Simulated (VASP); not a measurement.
## Si: single point with HSE06

The system is Si.

```
Si
1.0
     2.83780   -2.83780    0.00000
     0.00000    2.83780   -2.83780
     5.32815    5.32815    5.32815
Si
6
Cartesian
  5.3140 5.3140 5.3140
  1.3462 1.3462 1.3462
  2.7078 2.7078 -0.1300
  4.0682 4.0682 1.2304
  5.4298 2.5920 2.5920
  6.7902 3.9524 3.9524
```

```
Program                            : VASP 6.6.1
Task                               : single point
Functional                         : HSE06
Potentials or basis                : VASP PAW PBE potentials, release 64 (Si)
Cutoff                             : 400 eV
k mesh                             : 4 × 4 × 2
Occupations                        : fermi-dirac, width 0.05 eV
Spin                               : no spin polarisation
Dipole correction                  : no
Grid for exact exchange (PRECFOCK) : Normal
Further INCAR settings             : ALGO = Normal; EDIFF = 1e-06; NBANDS = 21
Share of exact exchange            : 0.25
Screening parameter                : 0.2079 1/Å
```

The pressure is -5.6 GPa. The largest force is 0.041 eV/Å and the band gap on the k mesh is 0.80 eV.

Forces in eV/Å, atoms in the order of the input:
```
Si   0.023  0.023  0.023
Si  -0.023 -0.023 -0.023
Si   0.023  0.023  0.023
Si  -0.023 -0.023 -0.023
Si   0.023  0.023  0.023
Si  -0.023 -0.023 -0.023
```

Stress tensor (GPa, compression positive):
```
-5.64  2.72  2.72
 2.72 -5.64  2.72
 2.72  2.72 -5.64
```

Levels at points of the mesh, in eV from the valence-band top:
```
           k point  band 10  band 11  band 12  band 13  band 14  band 15
(0.00, 0.00, 0.00)    -0.49    -0.49     0.00     1.28     1.28     2.54
(0.50, 0.00, 0.00)    -2.97    -2.24    -2.24     0.80     1.40     2.33
(0.00, 0.00, 0.50)    -1.02    -1.02    -1.02     1.00     2.05     2.05
(0.50, 0.00, 0.50)    -3.17    -1.54    -1.33     1.20     1.20     1.85
```

It took 4.1 min on 1 thread of Intel(R) Xeon(R) 6975P-C (Granite Rapids), on a shared host, peak memory 0.3 GiB.

Caveat: the k points lie up to 0.45 Å⁻¹ apart; the PAW data sets were made with another functional, which shifts forces and pressure a little.
